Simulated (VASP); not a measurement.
# Ta5AlB2 (P4/mmm) in VASP: further runs

Runs on Ta5AlB2. Level: PBE. Tasks: single point.

All numbers are computed with VASP 6.6.1; they aren't measurements. Logs are shortened: lines on timing, memory, paths and dates and some standing lists are left out, and cuts for length are marked.

### Step 1. The cell of the first run

Symmetry: P4/mmm, No. 123, tetragonal system. The conventional cell has a = 5.952 Å, b = 5.952 Å, c = 4.285 Å, α = 90.00°, β = 90.00°, γ = 90.00°. Ta (site symmetry 4/mmm) has 2 Al at 2.14 Å within 2.8 Å. Within 3.4 Å of Ta (site symmetry m2m) lie 1 Al at 2.35 Å and 6 Ta at 2.64 to 3.32 Å and 4 B at 3.01 Å. Within 2.8 Å of Al (site symmetry 4/mmm) lie 6 Ta at 2.14 to 2.35 Å. B (site symmetry mmm) has 10 Ta at 2.98 to 3.01 Å and 4 Al at 3.67 Å within 3.9 Å.

The cell was generated, and may not be a known phase.

### Step 2. Single point, PBE

The input, INCAR:

```
PREC = Accurate ; ENCUT = 500
EDIFF = 1E-6 ; ISMEAR = 0
SIGMA = 0.2 ; LREAL = False
LASPH = True ; NELM = 120
ALGO = Normal ; ISIF = 2
LWAVE = False ; LCHARG = False
GGA = PE ; NBANDS = 42
GGA_COMPAT = False
```

The input, KPOINTS:

```
regular mesh
0
Gamma
  3 3 4
```

The input, POSCAR:

```
Ta5AlB2
1.0
    5.9518205954      0.0000000000      0.0000000000
    0.0000000000      5.9518205954      0.0000000000
    0.0000000000      0.0000000000      4.2847666951
Ta Al B
5 1 2
Direct
    0.0000000000      0.0000000000      0.5000000000
    0.7213892551      0.7213892551      0.0000000000
    0.2786107449      0.7213892551      0.0000000000
    0.2786107449      0.2786107449      0.0000000000
    0.7213892551      0.2786107449      0.0000000000
    0.0000000000      0.0000000000      0.0000000000
    0.0000000000      0.5000000000      0.5000000000
    0.5000000000      0.0000000000      0.5000000000
```

Potentials or basis: VASP PAW PBE potentials, release 64 (Ta_pv, Al, B).

Launch:

```bash
$ cat potpaw_PBE.64/Ta_pv/POTCAR potpaw_PBE.64/Al/POTCAR potpaw_PBE.64/B/POTCAR > POTCAR
$ mpirun -np 1 vasp_std > vasp.out
```

OUTCAR:

```text
PREC = Accurate
   ENCUT = 500
   EDIFF = 1E-6
   ISMEAR = 0
   LREAL = False
   LASPH = True
   NELM = 120
   ISIF = 2
   GGA = PE

 ion  position               nearest neighbor table
   1  0.000  0.000  0.500-   6 2.14   6 2.14   4 3.18   5 3.18   2 3.18   2 3.18   3 3.18   4 3.18
                             5 3.18   3 3.18
   2  0.721  0.721  0.000-   6 2.35   5 2.64   3 2.64   1 3.18   1 3.18   5 3.32   3 3.32
   3  0.279  0.721  0.000-   6 2.35   4 2.64   2 2.64   1 3.18   1 3.18   4 3.32   2 3.32
   4  0.279  0.279  0.000-   6 2.35   5 2.64   3 2.64   1 3.18   1 3.18   3 3.32   5 3.32
   5  0.721  0.279  0.000-   6 2.35   4 2.64   2 2.64   1 3.18   1 3.18   4 3.32   2 3.32
   6  0.000  0.000  0.000-   1 2.14   1 2.14   3 2.35   4 2.35   5 2.35   2 2.35
   7  0.000  0.500  0.500-
   8  0.500  0.000  0.500-

  LATTYP: Found a simple tetragonal cell.
 ALAT       =     5.9518205954
 C/A-ratio  =     0.7199085770

  Lattice vectors:

 A1 = (   5.9518205954,   0.0000000000,   0.0000000000)
 A2 = (   0.0000000000,   5.9518205954,   0.0000000000)
 A3 = (   0.0000000000,   0.0000000000,   4.2847666951)

Analysis of symmetry for initial positions (statically):
=====================================================================
 Subroutine PRICEL returns:
 Original cell was already a primitive cell.

 Routine SETGRP: Setting up the symmetry group for a
 simple tetragonal supercell.

 Subroutine GETGRP returns: Found 16 space group operations
 (whereof 16 operations were pure point group operations)
 out of a pool of 16 trial point group operations.

The static configuration has the point symmetry D_4h.

Analysis of symmetry for dynamics (positions and initial velocities):
=====================================================================
 Subroutine PRICEL returns:
 Original cell was already a primitive cell.

 Routine SETGRP: Setting up the symmetry group for a
 simple tetragonal supercell.

 Subroutine GETGRP returns: Found 16 space group operations
 (whereof 16 operations were pure point group operations)
 out of a pool of 16 trial point group operations.

The dynamic configuration has the point symmetry D_4h.

 Subroutine INISYM returns: Found 16 space group operations
 (whereof 16 operations are pure point group operations),
 and found     1 'primitive' translations

----------------------------------------------------------------------------------------

                                     Primitive cell

  volume of cell :     151.7843

  direct lattice vectors                    reciprocal lattice vectors
     5.951820595  0.000000000  0.000000000     0.168015817  0.000000000  0.000000000
     0.000000000  5.951820595  0.000000000     0.000000000  0.168015817  0.000000000
     0.000000000  0.000000000  4.284766695     0.000000000  0.000000000  0.233384936

  length of vectors
     5.951820595  5.951820595  4.284766695     0.168015817  0.168015817  0.233384936

  position of ions in fractional coordinates (direct lattice)
     0.000000000  0.000000000  0.500000000
     0.721389255  0.721389255  0.000000000
     0.278610745  0.721389255  0.000000000
     0.278610745  0.278610745  0.000000000
     0.721389255  0.278610745  0.000000000
     0.000000000  0.000000000  0.000000000
     0.000000000  0.500000000  0.500000000
     0.500000000  0.000000000  0.500000000

  ion indices of the primitive-cell ions
   primitive index   ion index
                 1           1
                 2           2
                 3           3
                 4           4
                 5           5
                 6           6
                 7           7
                 8           8

----------------------------------------------------------------------------------------

 KPOINTS: regular mesh

Automatic generation of k-mesh.
 Grid dimensions read from file:
 generate k-points for:    3    3    4

 Generating k-lattice:

  Cartesian coordinates                     Fractional coordinates (reciprocal lattice)
     0.056005272  0.000000000  0.000000000     0.333333333  0.000000000  0.000000000
     0.000000000  0.056005272  0.000000000     0.000000000  0.333333333  0.000000000
     0.000000000  0.000000000  0.058346234     0.000000000  0.000000000  0.250000000

  Length of vectors
     0.056005272  0.056005272  0.058346234

  Shift w.r.t. Gamma in fractional coordinates (k-lattice)
     0.000000000  0.000000000  0.000000000

 Subroutine IBZKPT returns following result:
 ===========================================

 Found      9 irreducible k-points:

 Following reciprocal coordinates:
            Coordinates               Weight
  0.000000  0.000000  0.000000      1.000000
  0.333333  0.000000  0.000000      4.000000
  0.333333  0.333333  0.000000      4.000000
  0.000000  0.000000  0.250000      2.000000
  0.333333  0.000000  0.250000      8.000000
  0.333333  0.333333  0.250000      8.000000
  0.000000  0.000000  0.500000      1.000000
[... 73 lines left out ...]
 fundamental gap:      0.0188865083
 Fermi energy:         3.9684224312

 k-point     1 :       0.0000    0.0000    0.0000
  band No.  band energies     occupation
      1     -30.8655      2.00000
      2     -30.7654      2.00000
      3     -30.7111      2.00000
      4     -30.7111      2.00000
      5     -30.5981      2.00000
      6     -30.4265      2.00000
[... 34 lines left out ...]
     41       6.9020      0.00000
     42       7.1361      0.00000

 k-point     2 :       0.3333    0.0000    0.0000
  band No.  band energies     occupation
      1     -30.8390      2.00000
      2     -30.7182      2.00000
      3     -30.7139      2.00000
      4     -30.6377      2.00000
      5     -30.5651      2.00000
      6     -30.4835      2.00000
[... 34 lines left out ...]
     41       6.8913      0.00000
     42       6.9229      0.00000

 k-point     3 :       0.3333    0.3333    0.0000
  band No.  band energies     occupation
      1     -30.7865      2.00000
      2     -30.6895      2.00000
      3     -30.6488      2.00000
      4     -30.6442      2.00000
      5     -30.5368      2.00000
      6     -30.4881      2.00000
[... 34 lines left out ...]
     41       6.6647      0.00000
     42       6.7426      0.00000

 k-point     4 :       0.0000    0.0000    0.2500
  band No.  band energies     occupation
      1     -30.8990      2.00000
      2     -30.7648      2.00000
      3     -30.7044      2.00000
      4     -30.7044      2.00000
      5     -30.5684      2.00000
      6     -30.4459      2.00000
[... 34 lines left out ...]
     41       6.8740      0.00000
     42       7.4285      0.00000

 k-point     5 :       0.3333    0.0000    0.2500
  band No.  band energies     occupation
      1     -30.8458      2.00000
      2     -30.7340      2.00000
      3     -30.7163      2.00000
      4     -30.6351      2.00000
      5     -30.5487      2.00000
      6     -30.4823      2.00000
[... 34 lines left out ...]
     41       6.5599      0.00000
     42       6.7782      0.00000

 k-point     6 :       0.3333    0.3333    0.2500
  band No.  band energies     occupation
      1     -30.7876      2.00000
      2     -30.6888      2.00000
      3     -30.6619      2.00000
      4     -30.6441      2.00000
      5     -30.5330      2.00000
      6     -30.4788      2.00000
[... 34 lines left out ...]
     41       6.5219      0.00000
     42       7.0413      0.00000

 k-point     7 :       0.0000    0.0000    0.5000
  band No.  band energies     occupation
      1     -30.9287      2.00000
      2     -30.7641      2.00000
      3     -30.6972      2.00000
      4     -30.6972      2.00000
      5     -30.5391      2.00000
      6     -30.4648      2.00000
[... 34 lines left out ...]
     41       6.7398      0.00000
     42       6.7705      0.00000

 k-point     8 :       0.3333    0.0000    0.5000
  band No.  band energies     occupation
      1     -30.8573      2.00000
      2     -30.7434      2.00000
      3     -30.7153      2.00000
      4     -30.6323      2.00000
      5     -30.5504      2.00000
      6     -30.4496      2.00000
[... 34 lines left out ...]
     41       6.8230      0.00000
     42       6.9574      0.00000

 k-point     9 :       0.3333    0.3333    0.5000
  band No.  band energies     occupation
      1     -30.7902      2.00000
      2     -30.6881      2.00000
      3     -30.6768      2.00000
      4     -30.6390      2.00000
      5     -30.5361      2.00000
      6     -30.4658      2.00000
[... 34 lines left out ...]
     41       6.9556      0.00000
     42       7.0724      0.00000

------------------------ aborting loop because EDIFF is reached ----------------------------------------

  FORCE on cell =-STRESS in cart. coord.  units (eV):
  Direction    XX          YY          ZZ          XY          YZ          ZX
  --------------------------------------------------------------------------------------
  -------------------------------------------------------------------------------------
  Total        0.3128252      0.3128252      0.4032422      0.0000000     -0.0000000      0.0000000
  in kB        3.3020635      3.3020635      4.2564708      0.0000000     -0.0000000      0.0000000
  external PRESSURE =       3.6201993 kB  Pullay stress =       0.0000000 kB

 VOLUME and BASIS-vectors are now :
 -----------------------------------------------------------------------------
  energy-cutoff  :      500.00
  volume of cell :      151.78
      direct lattice vectors                 reciprocal lattice vectors
     5.951820595  0.000000000  0.000000000     0.168015817  0.000000000  0.000000000
     0.000000000  5.951820595  0.000000000     0.000000000  0.168015817  0.000000000
     0.000000000  0.000000000  4.284766695     0.000000000  0.000000000  0.233384936

 POSITION                                       TOTAL-FORCE (eV/Angst)
 -----------------------------------------------------------------------------------
      0.00000      0.00000      2.14238         0.000000     -0.000000     -0.000000
      4.29358      4.29358      0.00000        -0.010986     -0.010986     -0.000000
      1.65824      4.29358      0.00000         0.010986     -0.010986      0.000000
      1.65824      1.65824      0.00000         0.010986      0.010986     -0.000000
      4.29358      1.65824      0.00000        -0.010986      0.010986     -0.000000
      0.00000      0.00000      0.00000         0.000000     -0.000000     -0.000000
      0.00000      2.97591      2.14238         0.000000     -0.000000     -0.000000
      2.97591      0.00000      2.14238         0.000000     -0.000000     -0.000000
 -----------------------------------------------------------------------------------
    total drift:                                0.000000     -0.000000      0.000000

  FREE ENERGIE OF THE ION-ELECTRON SYSTEM (eV)
  ---------------------------------------------------
  free  energy   TOTEN  =       -61.1059239879 eV

  energy  without entropy=      -60.9220128130  energy(sigma->0) =      -61.01396840
```

Run time: 71 s. Hardware: 1 thread of Intel Xeon 8481C, shared host; peak memory 0.27 GiB.

Results:

- Free energy: -61.1059 eV
- Pressure: 0.4 GPa
- Largest force: 0.016 eV/Å
- Band gap on the k mesh: zero (bands 32 and 33 overlap by 0.29 eV)

Forces in eV/Å, atoms in the order of the input:
```
Ta   0.000  0.000  0.000
Ta  -0.011 -0.011  0.000
Ta   0.011 -0.011  0.000
Ta   0.011  0.011  0.000
Ta  -0.011  0.011  0.000
Al   0.000  0.000  0.000
B    0.000  0.000  0.000
B    0.000  0.000  0.000
```

Caveat: the k points lie up to 0.37 Å⁻¹ apart; spin-orbit coupling is left out, which moves the levels of the heavy elements.

### Step 3. Single point, PBE

This run uses another cell than the first one, of 15.06 Å³/atom.

The input, INCAR:

```
SYSTEM = Ta5AlB2
  PREC = Accurate
  ENCUT = 500
  EDIFF = 1E-6
  ISMEAR = 0
  SIGMA = 0.2
  LREAL = .False.
  LASPH = .True.
  NELM = 120
  ALGO = Normal
  ISIF = 2
  LWAVE = .False.
  LCHARG = .True.
  GGA = PE
  LELF = .True.
  LVHAR = .True.
  NBANDS = 42
  GGA_COMPAT = .False.
```

The input, KPOINTS:

```
regular mesh
0
Gamma
  4 4 2
  0 0 0
```

The input, POSCAR:

```
Ta5AlB2
1.0
    3.8104380801      0.0000000000      0.0000000000
    0.0000000000      3.8104380801      0.0000000000
    0.0000000000      0.0000000000      8.2953787132
Ta Al B
5 1 2
Direct
    0.0000000000      0.5000000000      0.2619948790
    0.5000000000      0.0000000000      0.7380051210
    0.5000000000      0.0000000000      0.2619948790
    0.0000000000      0.5000000000      0.7380051210
    0.5000000000      0.5000000000      0.0000000000
    0.0000000000      0.0000000000      0.5000000000
    0.0000000000      0.0000000000      0.0000000000
    0.5000000000      0.5000000000      0.5000000000
```

Potentials or basis: VASP PAW PBE potentials, release 64 (Ta_pv, Al, B).

Launch:

```bash
$ cat potpaw_PBE.64/Ta_pv/POTCAR potpaw_PBE.64/Al/POTCAR potpaw_PBE.64/B/POTCAR > POTCAR
$ mpirun -np 1 vasp_std > vasp.out
```

Run time: 82 s. Hardware: 1 thread of Intel Xeon 8481C, shared host; peak memory 0.23 GiB.

The run converged. Its results:

```
Free energy            : -73.6170 eV
Pressure               : 0.4 GPa
Largest force          : 0.009 eV/Å
Band gap on the k mesh : zero (bands 32 and 33 overlap by 0.70 eV)
```

Forces on the atoms (eV/Å):
```
Ta   0.000  0.000 -0.009
Ta   0.000  0.000  0.009
Ta   0.000  0.000 -0.009
Ta   0.000  0.000  0.009
Ta   0.000  0.000  0.000
Al   0.000  0.000  0.000
B    0.000  0.000  0.000
B    0.000  0.000  0.000
```

Stress tensor (GPa, compression positive):
```
0.47 0.00 0.00
0.00 0.47 0.00
0.00 0.00 0.24
```

Levels at points of the mesh, in eV from the Fermi level:
| k point | band 30 | band 31 | band 32 | band 33 | band 34 | band 35 |
| --- | --- | --- | --- | --- | --- | --- |
| (0.00, 0.00, 0.00) | -0.64 | -0.41 | -0.41 | 0.00 | 1.40 | 1.62 |
| (0.50, 0.00, 0.00) | -0.45 | 0.05 | 0.17 | 0.29 | 0.43 | 0.58 |
| (0.50, 0.50, 0.00) | -1.36 | -0.60 | -0.60 | 0.12 | 1.68 | 1.83 |
| (0.00, 0.00, 0.50) | -1.00 | -0.41 | -0.41 | 0.06 | 1.10 | 1.25 |
| (0.50, 0.00, 0.50) | -0.75 | -0.11 | 0.17 | 0.27 | 0.44 | 0.65 |
| (0.50, 0.50, 0.50) | -1.93 | -0.57 | -0.53 | -0.53 | 1.71 | 1.93 |

Caveat: the k points lie up to 0.41 Å⁻¹ apart, too coarse for converged energies and pressures of a metal; spin-orbit coupling is left out, which moves the levels of the heavy elements.

### Step 4. Single point, PBE

This run uses another cell than the first one, of 15.06 Å³/atom.

The input, INCAR:

```
SYSTEM = Ta5AlB2
PREC = Accurate
ENCUT = 500
EDIFF = 1E-6
ISMEAR = 0
SIGMA = 0.2
LREAL = .False.
LASPH = .True.
NELM = 120
ALGO = Normal
ISIF = 2
LWAVE = .False.
LCHARG = .True.
GGA = PE
LELF = .True.
LVHAR = .True.
NBANDS = 42
GGA_COMPAT = .False.
```

The input, KPOINTS:

```
Automatic mesh
0
Gamma
  4 4 3
  0 0 0
```

The input, POSCAR:

```
Ta5AlB2
1.0
    4.6251312081      0.0000000000      0.0000000000
    0.0000000000      4.6251312081      0.0000000000
    0.0000000000      0.0000000000      5.6314565021
Ta Al B
5 1 2
Direct
    0.5000000000      0.0000000000      0.2595518817
    0.0000000000      0.5000000000      0.2595518817
    0.5000000000      0.0000000000      0.7404481183
    0.0000000000      0.5000000000      0.7404481183
    0.0000000000      0.0000000000      0.0000000000
    0.5000000000      0.5000000000      0.5000000000
    0.5000000000      0.5000000000      0.0000000000
    0.0000000000      0.0000000000      0.5000000000
```

Launch:

```bash
$ cat potpaw_PBE.64/Ta_pv/POTCAR potpaw_PBE.64/Al/POTCAR potpaw_PBE.64/B/POTCAR > POTCAR
$ mpirun -np 1 vasp_std > vasp.out
```

It took 59 s on 1 thread of Intel Xeon (Emerald Rapids), shared host; peak memory 0.24 GiB.

Results (log left out):

| Property | Result |
| --- | --- |
| Free energy | -72.8366 eV |
| Pressure | 0.5 GPa |
| Largest force | 0.027 eV/Å |
| Band gap on the k mesh | zero (bands 32 and 33 overlap by 0.40 eV) |

Forces in eV/Å, atoms in the order of the input:
```
Ta   0.000  0.000  0.027
Ta   0.000  0.000  0.027
Ta   0.000  0.000 -0.027
Ta   0.000  0.000 -0.027
Ta   0.000  0.000  0.000
Al   0.000  0.000  0.000
B    0.000  0.000  0.000
B    0.000  0.000  0.000
```

Stress tensor (GPa, compression positive):
```
0.54 0.00 0.00
0.00 0.54 0.00
0.00 0.00 0.27
```

Levels at points of the mesh, in eV from the Fermi level:
```csv
k point,band 29,band 30,band 31,band 32,band 33,band 34,band 35,band 36
"(0.00, 0.00, 0.00)",-0.70,-0.70,-0.67,-0.67,-0.10,0.40,2.32,2.90
"(0.50, 0.00, 0.00)",-1.41,-1.32,-1.11,-0.32,0.20,0.28,1.78,1.85
"(0.50, 0.50, 0.00)",-1.81,-1.22,-0.28,-0.21,-0.21,0.07,0.07,1.26
```

Caveat: the k points lie up to 0.37 Å⁻¹ apart; spin-orbit coupling is left out, which moves the levels of the heavy elements.

### Step 5. Overview

```tsv
cell	k mesh	gap on the mesh (eV)	pressure (GPa)	largest force (eV/Å)
a = 5.952, b = 5.952, c = 4.285 Å, 8 atoms, atomic positions A	3 × 3 × 4	none	0.4	0.02
a = 3.810, b = 3.810, c = 8.295 Å, 8 atoms, atomic positions B	4 × 4 × 2	none	0.4	0.01
a = 4.625, b = 4.625, c = 5.631 Å, 8 atoms, atomic positions C	4 × 4 × 3	none	0.5	0.03
```

Alike in all rows: task single point; level PBE; potentials or basis VASP PAW PBE potentials, release 64 (Ta_pv, Al, B); no spin polarisation; cutoff (eV) 500; smearing gaussian 0.2 eV.

Caveats: all runs use coarse meshes; spin-orbit coupling is left out, which moves the levels of the heavy elements.

Absolute energies hang on the potentials; compare differences alone.

The gap in the log of VASP goes by the Fermi energy; the results here count the filled bands.